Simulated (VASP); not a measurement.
# GaH (P-6m2) in VASP: relaxation of cell and atoms with PBE

Aim: the relaxation of cell and atoms of GaH with PBE.

All numbers are computed with VASP 6.6.1; they aren't measurements. Logs are shortened: lines on timing, memory, paths and dates and some standing lists are left out, and cuts for length are marked.

**1. The cell of the first run**

The structure is hexagonal, space group P-6m2 (No. 187). Conventional cell: a = 2.924 Å, b = 2.924 Å, c = 2.875 Å, α = 90.00°, β = 90.00°, γ = 120.00°. Ga (site symmetry -6m2) has 6 H at 2.22 Å and 8 Ga at 2.87 to 2.92 Å within 3.0 Å. H (site symmetry -6m2) has 6 Ga at 2.22 Å and 8 H at 2.87 to 2.92 Å within 3.0 Å.

The cell was generated, and may not be a known phase.

**2. Relaxation of cell and atoms, PBE**

File INCAR:

```
SYSTEM = GaH
PREC = Accurate
ENCUT = 500
EDIFF = 1E-7
ISMEAR = 0
SIGMA = 0.15
LREAL = .False.
LASPH = .True.
NELM = 120
ALGO = Normal
ISIF = 3
LWAVE = .False.
LCHARG = .False.
GGA = PE
IBRION = 2
NSW = 36
EDIFFG = -0.08
GGA_COMPAT = .False.
NELMIN = 4
```

File KPOINTS:

```
Automatic mesh
0
Gamma
  5 5 5
  0 0 0
```

File POSCAR:

```
GaH
1.0
    2.9243855100      0.0000000000      0.0000000000
   -1.4621927500      2.5325921400      0.0000000000
    0.0000000000      0.0000000000      2.8748818100
Ga H
1 1
Direct
    0.0000000000      0.0000000000      0.5000000000
    0.6666666700      0.3333333300      0.0000000000
```

Potentials or basis: VASP PAW PBE potentials, release 64 (Ga_d, H).

Launch:

```
cat potpaw_PBE.64/Ga_d/POTCAR potpaw_PBE.64/H/POTCAR > POTCAR
mpirun -np 1 vasp_std > vasp.out
```

OUTCAR:

```text
SYSTEM = GaH
   PREC = Accurate
   ENCUT = 500
   EDIFF = 1E-7
   ISMEAR = 0
   LREAL = .False.
   LASPH = .True.
   NELM = 120
   ISIF = 3
   GGA = PE
   IBRION = 2
   NSW = 36
   EDIFFG = -0.08
   NELMIN = 4

 ion  position               nearest neighbor table
   1  0.000  0.000  0.500-
   2  0.667  0.333  0.000-

  LATTYP: Found a hexagonal cell.
 ALAT       =     2.9243855100
 C/A-ratio  =     0.9830721019

  Lattice vectors:

 A1 = (   2.9243855100,   0.0000000000,   0.0000000000)
 A2 = (  -1.4621927500,   2.5325921400,   0.0000000000)
 A3 = (   0.0000000000,   0.0000000000,   2.8748818100)

Analysis of symmetry for initial positions (statically):
=====================================================================
 Subroutine PRICEL returns:
 Original cell was already a primitive cell.

 Routine SETGRP: Setting up the symmetry group for a
 hexagonal supercell.

 Subroutine GETGRP returns: Found 12 space group operations
 (whereof 12 operations were pure point group operations)
 out of a pool of 24 trial point group operations.

The static configuration has the point symmetry D_3h.

Analysis of symmetry for dynamics (positions and initial velocities):
=====================================================================
 Subroutine PRICEL returns:
 Original cell was already a primitive cell.

 Routine SETGRP: Setting up the symmetry group for a
 hexagonal supercell.

 Subroutine GETGRP returns: Found 12 space group operations
 (whereof 12 operations were pure point group operations)
 out of a pool of 24 trial point group operations.

The dynamic configuration has the point symmetry D_3h.

 Subroutine INISYM returns: Found 12 space group operations
 (whereof 12 operations are pure point group operations),
 and found     1 'primitive' translations

----------------------------------------------------------------------------------------

                                     Primitive cell

  volume of cell :      21.2922

  direct lattice vectors                    reciprocal lattice vectors
     2.924385510  0.000000000  0.000000000     0.341952180  0.197426183  0.000000000
    -1.462192750  2.532592140  0.000000000     0.000000000  0.394852367  0.000000000
     0.000000000  0.000000000  2.874881810     0.000000000  0.000000000  0.347840387

  length of vectors
     2.924385510  2.924385506  2.874881810     0.394852366  0.394852367  0.347840387

  position of ions in fractional coordinates (direct lattice)
     0.000000000  0.000000000  0.500000000
     0.666666670  0.333333330  0.000000000

  ion indices of the primitive-cell ions
   primitive index   ion index
                 1           1
                 2           2

----------------------------------------------------------------------------------------

 KPOINTS: Automatic mesh

Automatic generation of k-mesh.
 Grid dimensions read from file:
 generate k-points for:    5    5    5

 Generating k-lattice:

  Cartesian coordinates                     Fractional coordinates (reciprocal lattice)
     0.068390436  0.039485237  0.000000000     0.200000000  0.000000000  0.000000000
     0.000000000  0.078970473  0.000000000     0.000000000  0.200000000  0.000000000
     0.000000000  0.000000000  0.069568077     0.000000000  0.000000000  0.200000000

  Length of vectors
     0.078970473  0.078970473  0.069568077

  Shift w.r.t. Gamma in fractional coordinates (k-lattice)
     0.000000000  0.000000000  0.000000000

 Subroutine IBZKPT returns following result:
 ===========================================

 Found     15 irreducible k-points:

 Following reciprocal coordinates:
            Coordinates               Weight
  0.000000  0.000000  0.000000      1.000000
  0.200000  0.000000  0.000000      6.000000
  0.400000 -0.000000  0.000000      6.000000
  0.200000  0.200000  0.000000      6.000000
  0.400000  0.200000  0.000000      6.000000
  0.000000  0.000000  0.200000      2.000000
  0.200000  0.000000  0.200000     12.000000
  0.400000 -0.000000  0.200000     12.000000
  0.200000  0.200000  0.200000     12.000000
  0.400000  0.200000  0.200000     12.000000
  0.000000  0.000000  0.400000      2.000000
  0.200000  0.000000  0.400000     12.000000
  0.400000 -0.000000  0.400000     12.000000
  0.200000  0.200000  0.400000     12.000000
  0.400000  0.200000  0.400000     12.000000
   k-points           NKPTS =     15   k-points in BZ     NKDIM =     15   number of bands    NBANDS=     11
   number of dos      NEDOS =    301   number of ions     NIONS =      2
   total plane-waves  NPLWV =  13824
   dimension x,y,z NGX =    24 NGY =   24 NGZ =   24
   dimension x,y,z NGXF=    48 NGYF=   48 NGZF=   48
   ions per type =               1   1
   NGX,Y,Z   is equivalent  to a cutoff of  13.64, 13.64, 13.88 a.u.
   NGXF,Y,Z  is equivalent  to a cutoff of  27.29, 27.29, 27.76 a.u.
 SYSTEM =  GaH
   PREC   = accura    normal or accurate (medium, high low for compatibility)
   ISTART =      0    job   : 0-new  1-cont  2-samecut
   ICHARG =      2    charge: 1-file 2-atom 10-const
   ISPIN  =      1    spin polarized calculation?
   LNONCOLLINEAR =      F non collinear calculations
   LSORBIT =      F    spin-orbit coupling
   LASPH  =      T    aspherical Exc in radial PAW
   ENCUT  =  500.0 eV  36.75 Ry    6.06 a.u.   5.33  5.33  5.24*2*pi/ulx,y,z
   NELM   =    120;   NELMIN=  4; NELMDL= -5     # of ELM steps
   EDIFF  = 0.1E-06   stopping-criterion for ELM
   LREAL  =      F    real-space projection
   EDIFFG = -.8E-01   stopping-criterion for IOM
   NSW    =     36    number of steps for IOM
   IBRION =      2    ionic relax: 0-MD 1-quasi-New 2-CG
   NFREE  =      1    steps in history (QN), initial steepest desc. (CG)
   ISIF   =      3    stress and relaxation
   ISYM   =      2    0-nonsym 1-usesym 2-fastsym
   POTIM  = 0.5000    time-step for ionic-motion
   TEBEG  =    0.0;   TEEND  =   0.0 temperature during run
   PSTRESS=    0.0 pullay stress
   NELECT =      14.0000    total number of electrons
   NUPDOWN=      -1.0000    fix difference up-down
   EMIN   =  10.00;   EMAX   =-10.00  energy-range for DOS
   EFERMI =   0.00;   METHOD = LEGACY
   ISMEAR =     0;   SIGMA  =   0.15  broadening in eV -4-tet -1-fermi 0-gaus
   EFERMI_NEDOS =   21; number of points for ismear=-14 and -15
   IALGO  =     38    algorithm
   IMIX   =      4    mixing-type and parameters
     AMIX     =   0.40;   BMIX     =  1.00
     AMIX_MAG =   1.60;   BMIX_MAG =  1.00
  volume/ion in A,a.u.               =      10.65        71.84
  Fermi-wavevector in a.u.,A,eV,Ry     =   1.423566  2.690149 27.572746  2.026540
  Thomas-Fermi vector in A             =   2.544150
   LORBIT       =      0    0 simple, 1 ext, 2 COOP (PROOUT), +10 PAW based schemes
   GGA     = PE    functional components
   LHFCALC =     F    Hartree Fock is set to
   AEXX    =    0.0000 exact exchange contribution
   IVDW    =     0    specifies the selected vdW correction
   LEPSILON=     F    determine dielectric tensor
   LRPA    =     F    only Hartree local field effects (RPA)
 conjugate gradient relaxation of ions
 non-spin polarized calculation
 Gauss-broadening in eV      SIGMA  =   0.15
  energy-cutoff  :      500.00
  volume of cell :       21.29
 maximum number of plane-waves:       556
 NGX is ok and might be reduce to    24

--------------------------------------- Ionic step        1  -------------------------------------------

 number of electron      14.0000003 magnetization

 Free energy of the ion-electron system (eV)
  ---------------------------------------------------
  ext. energy  EPLUGINS =         0.00000000
  ---------------------------------------------------
  free energy    TOTEN  =        -5.18024807 eV

  energy without entropy =       -5.16316668  energy(sigma->0) =       -5.17170738

------------------------ aborting loop because EDIFF is reached ----------------------------------------

  FORCE on cell =-STRESS in cart. coord.  units (eV):
  Direction    XX          YY          ZZ          XY          YZ          ZX
  --------------------------------------------------------------------------------------
  -------------------------------------------------------------------------------------
  Total        1.3508728      1.3508728     -0.2229776      0.0000000      0.0000000      0.0000000
  in kB      101.6494830    101.6494828    -16.7784534      0.0000002      0.0000000      0.0000000
  external PRESSURE =      62.1735041 kB  Pullay stress =       0.0000000 kB
[... 93 lines left out ...]
  energy  without entropy=       -5.2701961855  energy(sigma->0) =       -5.27405561

--------------------------------------- Ionic step        4  -------------------------------------------

 number of electron      13.9999989 magnetization

 E-fermi :   3.9598     XC(G=0): -10.2010

 val. band max:        3.8431242521   @ k =   0.4000  -0.0000   0.4000
 cond. band min:       3.9906972423   @ k =   0.4000   0.2000   0.2000
 fundamental gap:      0.1475729903
 Fermi energy:         3.9598440770

 k-point     1 :       0.0000    0.0000    0.0000
  band No.  band energies     occupation
      1     -11.2440      2.00000
      2     -11.0741      2.00000
      3     -11.0741      2.00000
      4     -10.9314      2.00000
      5     -10.9314      2.00000
      6      -6.9073      2.00000
      7       7.4333      0.00000
      8      10.8091      0.00000
      9      10.8091      0.00000
     10      11.8196      0.00000
     11      14.5539      0.00000
[... 335 lines left out ...]
  energy  without entropy=       -5.2816385551  energy(sigma->0) =       -5.28761337

--------------------------------------- Ionic step        8  -------------------------------------------

 number of electron      14.0000009 magnetization

 Free energy of the ion-electron system (eV)
  ---------------------------------------------------
  ext. energy  EPLUGINS =         0.00000000
  ---------------------------------------------------
  free energy    TOTEN  =        -5.29736154 eV

  energy without entropy =       -5.28571625  energy(sigma->0) =       -5.29153889

 E-fermi :   4.6484     XC(G=0): -10.6325

 val. band max:        4.5217288715   @ k =   0.4000  -0.0000   0.4000
 cond. band min:       4.6846551903   @ k =   0.4000   0.2000   0.2000
 fundamental gap:      0.1629263188
 Fermi energy:         4.6483893478

 k-point     1 :       0.0000    0.0000    0.0000
  band No.  band energies     occupation
      1     -10.5624      2.00000
      2     -10.3605      2.00000
      3     -10.3605      2.00000
      4     -10.1810      2.00000
      5     -10.1810      2.00000
      6      -6.8649      2.00000
      7       8.7363      0.00000
      8      12.2651      0.00000
      9      12.2651      0.00000
     10      12.8339      0.00000
     11      15.7731      0.00000
[... 223 lines left out ...]
  FREE ENERGIE OF THE ION-ELECTRON SYSTEM (eV)
  ---------------------------------------------------
  free  energy   TOTEN  =        -5.2973615410 eV

  energy  without entropy=       -5.2857162475  energy(sigma->0) =       -5.29153889

 reached required accuracy - stopping structural energy minimisation
```

It took 46 s on 1 thread of Intel Xeon 8259CL, shared host; peak memory 0.14 GiB.

Results:

| Item | Value |
| --- | --- |
| Free energy | -5.2974 eV |
| Relaxed volume | 11.73 Å³/atom |
| Relaxed cell | a = 3.135 Å, b = 3.135 Å, c = 2.757 Å, α = 90.00°, β = 90.00°, γ = 120.00° |
| Space group after relaxing (to 0.1 Å) | P-6m2 (No. 187) |
| Energy gained by relaxing | 58.6 meV/atom |
| Ionic steps | 8 |
| Pressure after relaxing | -0.6 GPa |
| Band gap on the k mesh | zero (bands 7 and 8 overlap by 4.79 eV) |

Stress tensor (GPa, compression positive):
```
-0.76  0.00  0.00
 0.00 -0.76  0.00
 0.00  0.00 -0.20
```

The path:
```csv
step,energy change (eV),largest force (eV/Å),pressure (GPa),volume (Å³)
1,0.0000,0.0000,6.22,21.29
2,-0.0710,0.0000,1.92,22.58
3,-0.0977,0.0000,-0.86,23.62
4,-0.0792,0.0000,-4.13,25.75
5,-0.1034,0.0000,-2.24,24.32
6,-0.1132,0.0000,-1.46,23.95
7,-0.1133,0.0000,-1.58,23.98
8,-0.1171,0.0000,-0.57,23.47
```

Final structure:
```yaml
crystal:
  lattice:
    - [3.13521, 0.00000, 0.00000]
    - [-1.56760, 2.71517, 0.00000]
    - [0.00000, 0.00000, 2.75669]
  atoms:
    - { symbol: Ga, position: [0.00000, 0.00000, 0.50000] }
    - { symbol: H, position: [0.66667, 0.33333, 0.00000] }
```

Caveat: the k points lie up to 0.46 Å⁻¹ apart in the final cell, too coarse for converged energies and pressures of a metal.

The gap in the log of VASP goes by the Fermi energy; the results here count the filled bands.